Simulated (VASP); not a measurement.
# SiGe in VASP: single point with PBE+D3(BJ)

Aim: the single point of SiGe with PBE+D3(BJ).

Everything below comes from runs of VASP 6.6.1. Logs are shortened: lines on timing, memory, paths and dates and some standing lists are left out, and cuts for length are marked.

**1. The cell of the first run**

The cell holds a slab with vacuum, 4 atoms: a = 3.921 Å, b = 3.921 Å, c = 18.676 Å, α = 90.00°, β = 90.00°, γ = 120.00°.

**2. Single point, PBE+D3(BJ) (layers slid over each other)**

The input, INCAR:

```
SYSTEM = SiGe
PREC = Accurate
ENCUT = 410
EDIFF = 1E-6
ISMEAR = 0
SIGMA = 0.1
LREAL = .FALSE.
LASPH = .TRUE.
NELM = 120
ALGO = Normal
ISIF = 2
LWAVE = .FALSE.
LCHARG = .FALSE.
LDIPOL = .TRUE.
IDIPOL = 3
DIPOL = 0.5 0.5 0.374
GGA = PE
IVDW = 12
NBANDS = 26
GGA_COMPAT = .FALSE.
NELMDL = -8
```

The input, KPOINTS:

```
Automatic mesh
0
G
  9 9 1
  0 0 0
```

The input, POSCAR:

```
SiGe
1.0
    3.9206517267      0.0000000000      0.0000000000
   -1.9603258633      3.3953839947      0.0000000000
    0.0000000000      0.0000000000     18.6760188438
Si Ge
2 2
Direct
    0.3333333333      0.6666666667      0.2724354406
    0.0000000000      1.3333333333      0.5073896596
    0.6666666667      0.3333333333      0.2409507100
    0.3333333333      1.0000000000      0.4759049290
```

Potentials or basis: VASP PAW PBE potentials, release 64 (Si, Ge_d).

On the command line:

```bash
$ cat potpaw_PBE.64/Si/POTCAR potpaw_PBE.64/Ge_d/POTCAR > POTCAR
$ mpirun -np 1 vasp_std > vasp.out
```

OUTCAR:

```text
SYSTEM = SiGe
   PREC = Accurate
   ENCUT = 410
   EDIFF = 1E-6
   ISMEAR = 0
   LREAL = .FALSE.
   LASPH = .TRUE.
   NELM = 120
   ISIF = 2
   GGA = PE
   IVDW = 12
   NELMDL = -8
 IVDW          = 12

 ion  position               nearest neighbor table
   1  0.333  0.667  0.272-   3 2.34   3 2.34   3 2.34
   2  0.000  0.333  0.507-   4 2.34   4 2.34   4 2.34
   3  0.667  0.333  0.241-   1 2.34   1 2.34   1 2.34
   4  0.333  0.000  0.476-   2 2.34   2 2.34   2 2.34

  LATTYP: Found a hexagonal cell.
 ALAT       =     3.9206517267
 C/A-ratio  =     4.7634985573

  Lattice vectors:

 A1 = (   3.9206517267,   0.0000000000,   0.0000000000)
 A2 = (  -1.9603258633,   3.3953839947,   0.0000000000)
 A3 = (   0.0000000000,   0.0000000000,  18.6760188438)

Analysis of symmetry for initial positions (statically):
=====================================================================
 Subroutine PRICEL returns:
 Original cell was already a primitive cell.

 Routine SETGRP: Setting up the symmetry group for a
 hexagonal supercell.

 Subroutine GETGRP returns: Found  1 space group operations
 (whereof  1 operations were pure point group operations)
 out of a pool of 24 trial point group operations.

The static configuration has the point symmetry C_1 .

Analysis of symmetry for dynamics (positions and initial velocities):
=====================================================================
 Subroutine PRICEL returns:
 Original cell was already a primitive cell.

 Routine SETGRP: Setting up the symmetry group for a
 hexagonal supercell.

 Subroutine GETGRP returns: Found  1 space group operations
 (whereof  1 operations were pure point group operations)
 out of a pool of 24 trial point group operations.

The dynamic configuration has the point symmetry C_1 .

 Subroutine INISYM returns: Found  1 space group operations
 (whereof  1 operations are pure point group operations),
 and found     1 'primitive' translations

----------------------------------------------------------------------------------------

                                     Primitive cell

  volume of cell :     248.6174

  direct lattice vectors                    reciprocal lattice vectors
     3.920651727  0.000000000  0.000000000     0.255059635  0.147258749  0.000000000
    -1.960325863  3.395383995  0.000000000     0.000000000  0.294517498  0.000000000
[... 95 lines left out ...]
   ISIF   =      2    stress and relaxation
   ISYM   =      2    0-nonsym 1-usesym 2-fastsym
   POTIM  = 0.5000    time-step for ionic-motion
   TEBEG  =    0.0;   TEEND  =   0.0 temperature during run
   PSTRESS=    0.0 pullay stress
   NELECT =      36.0000    total number of electrons
   NUPDOWN=      -1.0000    fix difference up-down
   EMIN   =  10.00;   EMAX   =-10.00  energy-range for DOS
   EFERMI =   0.00;   METHOD = LEGACY
   ISMEAR =     0;   SIGMA  =   0.10  broadening in eV -4-tet -1-fermi 0-gaus
   EFERMI_NEDOS =   21; number of points for ismear=-14 and -15
   IALGO  =     38    algorithm
   IMIX   =      4    mixing-type and parameters
     AMIX     =   0.40;   BMIX     =  1.00
     AMIX_MAG =   1.60;   BMIX_MAG =  1.00
  volume/ion in A,a.u.               =      62.15       419.44
  Fermi-wavevector in a.u.,A,eV,Ry     =   0.859670  1.624541 10.055151  0.739033
  Thomas-Fermi vector in A             =   1.977060
   LORBIT       =      0    0 simple, 1 ext, 2 COOP (PROOUT), +10 PAW based schemes
   GGA     = PE    functional components
   LHFCALC =     F    Hartree Fock is set to
   AEXX    =    0.0000 exact exchange contribution
   IVDW    =    12    specifies the selected vdW correction
   LEPSILON=     F    determine dielectric tensor
   LRPA    =     F    only Hartree local field effects (RPA)
 non-spin polarized calculation
 Gauss-broadening in eV      SIGMA  =   0.10
  energy-cutoff  :      410.00
  volume of cell :      248.62
 maximum number of plane-waves:      4741
 NGX is ok and might be reduce to    28
   NGX = 13   NGY = 13   NGZ = 61

 dipolmoment           0.000000      0.000000     -0.000960 electrons x Angstroem

 number of electron      36.0000004 magnetization

 dipolmoment           0.000000      0.000000      0.009070 electrons x Angstroem

 Free energy of the ion-electron system (eV)
  ---------------------------------------------------
  ext. energy  EPLUGINS =         0.00000000
  ---------------------------------------------------
  free energy    TOTEN  =       -17.58384640 eV

  energy without entropy =      -17.58374452  energy(sigma->0) =      -17.58379546

 E-fermi :  -1.1829     XC(G=0):  -4.3196

 val. band max:       -1.3649402030   @ k =   0.3333   0.3333   0.0000
 cond. band min:      -1.0007486685   @ k =   0.3333   0.3333   0.0000
 fundamental gap:      0.3641915345
 Fermi energy:        -1.1828917138

 k-point     1 :       0.0000    0.0000    0.0000
  band No.  band energies     occupation
      1     -25.5682      2.00000
      2     -25.5663      2.00000
      3     -25.5357      2.00000
      4     -25.5356      2.00000
      5     -25.5351      2.00000
      6     -25.5347      2.00000
[... 685 lines left out ...]
     25       4.6102      0.00000
     26       5.0847      0.00000

 [... further k-points ...]

------------------------ aborting loop because EDIFF is reached ----------------------------------------

 vacuum level on the upper side and lower side of the slab       (xc-potential included)        -0.076        -0.173

 Edisp (eV)   -0.90052

 E8    (eV) :    -0.3980

  FORCE on cell =-STRESS in cart. coord.  units (eV):
  Direction    XX          YY          ZZ          XY          YZ          ZX
  --------------------------------------------------------------------------------------
  -------------------------------------------------------------------------------------
  Total      -0.31616    -0.28442    -0.92340     0.05295    -0.21209     0.06220
  in kB      -2.03744    -1.83291    -5.95073     0.34126    -1.36676     0.40086
  external pressure =       -3.27 kB  Pullay stress =        0.00 kB

 VOLUME and BASIS-vectors are now :
 -----------------------------------------------------------------------------
  energy-cutoff  :      410.00
  volume of cell :      248.62
      direct lattice vectors                 reciprocal lattice vectors
     3.920651727  0.000000000  0.000000000     0.255059635  0.147258749  0.000000000
    -1.960325863  3.395383995  0.000000000     0.000000000  0.294517498  0.000000000
     0.000000000  0.000000000 18.676018844     0.000000000  0.000000000  0.053544602

 POSITION                                       TOTAL-FORCE (eV/Angst)
 -----------------------------------------------------------------------------------
     -0.00000      2.26359      5.08801        -0.026980      0.037921      0.179080
     -0.65344      1.13179      9.47602        -0.008507     -0.007250     -0.029060
      1.96033      1.13179      4.50000         0.007075      0.014501      0.022420
      1.30688      0.00000      8.88801         0.028412     -0.045172     -0.172440
 -----------------------------------------------------------------------------------
    total drift:                                0.002257      0.000008      0.002555

  FREE ENERGIE OF THE ION-ELECTRON SYSTEM (eV)
  ---------------------------------------------------
  free  energy   TOTEN  =       -18.4843642984 eV

  energy  without entropy=      -18.4842624178  energy(sigma->0) =      -18.48431336

 vacuum level on the upper side and lower side of the slab         3.351         3.260
```

It took 2.7 min on 1 thread of Intel Xeon 6975P-C (Granite Rapids), shared host; peak memory 0.39 GiB.

What came out:

```
Free energy                : -18.4844 eV
Largest force              : 0.185 eV/Å
Band gap on the k mesh     : 0.36 eV
Dispersion energy per atom : -0.225 eV
```

Forces on the atoms (eV/Å):
```
Si  -0.027  0.038  0.179
Si  -0.009 -0.007 -0.029
Ge   0.007  0.015  0.022
Ge   0.028 -0.045 -0.172
```

Caveat: the cell differs from its parent crystal (layers slid over each other).
